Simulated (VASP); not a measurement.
Input of a VASP 6.6.1 run:

The input INCAR:

```
SYSTEM = Si4N
ALGO = Normal ; EDIFF = 1E-7
EDIFFG = -0.08 ; ENCUT = 600
GGA = PE ; GGA_COMPAT = .FALSE.
IBRION = 2 ; ISIF = 3
ISMEAR = 0 ; LASPH = .TRUE.
LCHARG = .FALSE. ; LREAL = .FALSE.
LWAVE = .FALSE. ; NELM = 120
NELMIN = 4 ; NSW = 36
PREC = Accurate ; SIGMA = 0.2
```

KPOINTS

```
k-points
0
G
  5 5 4
  0 0 0
```

POSCAR

```
Si4N
1.0
    4.0947610200      0.0000000000      0.0000000000
   -2.0473805100      3.5461670700      0.0000000000
    0.0000000000      0.0000000000      4.8229971200
Si N
4 1
Direct
    0.6666666700      0.3333333300      0.5000000000
    0.3333333300      0.6666666700      0.1862407700
    0.3333333300      0.6666666700      0.8137592300
    0.0000000000      0.0000000000      0.0000000000
    0.3333333300      0.6666666700      0.5000000000
```

Potentials or basis: VASP PAW PBE potentials, release 64 (Si, N).

Launch:

```console
$ cat potpaw_PBE.64/Si/POTCAR potpaw_PBE.64/N/POTCAR > POTCAR
$ mpirun -np 1 vasp_std > vasp.out
```

Q: What does it give for the relaxed volume?

A: 15.29 Å³/atom.

Q: Predict the relaxed cell.

A: a = 3.766 Å, b = 3.766 Å, c = 6.222 Å, α = 90.00°, β = 90.00°, γ = 120.00°.

Q: Estimate the space group after relaxing (to 0.1 Å).

A: P-6m2 (No. 187).

Forces on the atoms (eV/Å):
```
Si   0.000  0.000  0.000
Si   0.000  0.000  0.016
Si   0.000  0.000 -0.016
Si   0.000  0.000  0.000
N    0.000  0.000  0.000
```

Caveat: a cell axis changed by over 15 % at a fixed basis, so the end point is rough; an odd number of electrons without spin polarisation forces a metal; a magnetic or distorted state may lie lower.

The PBE cell relaxation behind this (5 atoms in its input) took 4.3 min of wall time on one MPI rank of Intel Xeon 8481C. The host was shared with other jobs, which can slow a run.
